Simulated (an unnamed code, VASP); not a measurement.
## Pb8CS8O in VASP and in the unnamed code

```
Pb S C O
1.0
     8.49804    0.00000    0.00000
     0.00000    8.49804    0.00000
     0.00000    0.00000   20.71663
Pb S C O
8 8 1 1
Direct
  0.25000 0.25000 0.19308
  0.25000 0.75000 0.19308
  0.75000 0.25000 0.19308
  0.75000 0.75000 0.19308
  0.00000 0.00000 0.32421
  0.00000 0.50000 0.32421
  0.50000 0.00000 0.32421
  0.50000 0.50000 0.32421
  0.00000 0.00000 0.19308
  0.00000 0.50000 0.19308
  0.50000 0.00000 0.19308
  0.50000 0.50000 0.19308
  0.25000 0.25000 0.32310
  0.25000 0.75000 0.32310
  0.75000 0.25000 0.32310
  0.75000 0.75000 0.32310
  0.59555 0.00000 0.39372
  0.90445 0.00000 0.39372
```

Alike in both runs: task single point; functional PBE; k mesh 3 × 3 × 1; occupations gaussian, width 0.05 eV; no spin polarisation.

|  | VASP | unnamed code |
| --- | --- | --- |
| version | VASP 6.6.1 | unnamed code |
| potentials or method | VASP PAW PBE potentials, release 64 (Pb_d, S, C, O) | scalar-relativistic, plane waves, PAW |
| plane-wave cutoff (eV) | 520 | 420 |
| valence electrons in the cell | 170 | 170 |

The unnamed code gave:

```
gap on the k mesh at the Fermi level (eV) : none
rms of the force components (eV/Å)        : 4.657
```

Question: Estimate VASP's values.

Answer: gap on the k mesh at the Fermi level (eV): none; rms of the force components (eV/Å): 4.540.

A gap of «none» marks a metal or a gap that the smearing closes.

Spin-orbit coupling is off throughout.

Time and hardware:

|  | VASP | unnamed code |
| --- | --- | --- |
| wall time | not given | 36 s |
| run on | 1 core | 4 threads |
| processor | Intel Xeon 8259CL | Arm Neoverse V1 |
| launch command | `mpirun -np 1 vasp_std > vasp.out` | `dft run input.yaml --threads 4 --pin off --max-ram 12288MiB --backend cpu --events-out ev --progress --plain --runs-dir out` |

Each run was timed once on a host shared with other jobs, which can slow it. A run may also have computed things that aren't shown. The unnamed code was a development build. These times show the scale of the cost.
